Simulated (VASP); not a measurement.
A run of VASP 6.6.1 is set up as follows.

The input INCAR:

```
SYSTEM = CaO
PREC     = Accurate       ! precision mode
ENCUT    = 520            ! plane-wave cutoff, eV
EDIFF    = 1E-6           ! SCF threshold, eV
ISMEAR   = 0              ! smearing method
SIGMA    = 0.01           ! smearing width, eV
LREAL    = .FALSE.        ! projectors in reciprocal space
LASPH    = .TRUE.         ! aspherical terms in the spheres
NELM     = 100            ! most SCF steps
ALGO     = Normal         ! electronic algorithm
ISIF     = 2              ! what is computed and relaxed
LWAVE    = .FALSE.        ! write WAVECAR
LCHARG   = .FALSE.        ! write CHGCAR
GGA      = PE             ! functional
NBANDS   = 24             ! bands
```

Contents of KPOINTS:

```
regular mesh
0
G
  12 12 12
  0 0 0
```

The input POSCAR:

```
CaO
1.0
    1.6748169968      0.9669560439      5.8264443752
   -1.6748169968      0.9669560439      5.8264443752
    0.0000000000     -1.9339120878      5.8264443752
Ca O
2 2
Direct
    0.5844773500      0.5844773500      0.5844773500
    0.4149510140      0.4149510140      0.4149510140
    0.9988754273      0.9988754273      0.9988754273
    0.1683628787      0.1683628787      0.1683628787
```

Potentials or basis: VASP PAW PBE potentials, release 64 (Ca_sv, O).

The run is started by

```bash
$ cat potpaw_PBE.64/Ca_sv/POTCAR potpaw_PBE.64/O/POTCAR > POTCAR
$ mpirun -np 1 vasp_std > vasp.out
```

Problem. What does it give for the pressure?

Solution. 0.5 GPa.

Problem. Estimate the largest force.

Solution. 0.006 eV/Å.

Problem. Estimate the band gap on the k mesh.

Solution. 3.69 eV (least direct gap 4.00 eV).

Forces on the atoms (eV/Å):
```
Ca   0.000  0.000  0.000
Ca   0.000  0.000  0.003
O    0.000  0.000  0.003
O    0.000  0.000 -0.006
```

A k mesh can miss the band edges.

Timing: the PBE single point behind this (4 atoms in its input) took 10 min on one MPI rank of AMD EPYC 7R13 (Zen 3). The host was shared with other jobs.
